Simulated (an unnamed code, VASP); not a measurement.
Two plane-wave programs on MoS2

```
CELL_PARAMETERS angstrom
18.94927 0.00000 0.00000
0.00000 1.59223 2.75749
0.00000 -1.59223 2.75749
ATOMIC_POSITIONS crystal
Mo 0.00000 0.99998 0.99998
S 0.08244 0.33334 0.33334
S 0.91756 0.33334 0.33334
```

Alike in both runs: functional PBE; k mesh 1 × 6 × 6; occupations gaussian, width 0.1 eV; collinear spin.

The unnamed code relaxed the structure, and its values are those at the end. VASP's run is a single point on that final structure, the one shown.

|  | VASP | unnamed code |
| --- | --- | --- |
| version | VASP 6.6.1 | unnamed code |
| potentials or method | VASP PAW PBE potentials, release 64 (Mo_sv, S) | scalar-relativistic, plane waves, PAW |
| plane-wave cutoff (eV) | 520 | 420 |
| valence electrons in the cell | 26 | 26 |

VASP gave:

- gap on the k mesh at the Fermi level (eV): 1.67
- least direct gap on the mesh (eV): 1.68
- rms of the force components (eV/Å): 0.003
- net moment per atom (μB): 0.00

Task: Estimate the unnamed code's values.

Result: gap on the k mesh at the Fermi level (eV): 1.65; least direct gap on the mesh (eV): 1.67; rms of the force components (eV/Å): 0.008; net moment per atom (μB): 0.00.

The unnamed code's warnings: seeded moment not kept.

Cost of the runs:

|  | unnamed code | VASP |
| --- | --- | --- |
| wall time | 92 s | not given |
| run on | 1 thread | 1 core |
| processor | Intel Xeon at 2.7 GHz | Intel Xeon Platinum 8488C (Sapphire Rapids) |
| launch command | `dft run input.yaml --threads 1 --pin off --max-ram 2560MiB --backend cpu --events-out ev --progress --plain --runs-dir out` | `mpirun -np 1 vasp_std > vasp.out` |

Each time is that of a single run on a host shared with other jobs, which can slow it. The unnamed code's time covers its whole relaxation, of 8 steps. The unnamed code was a development build.
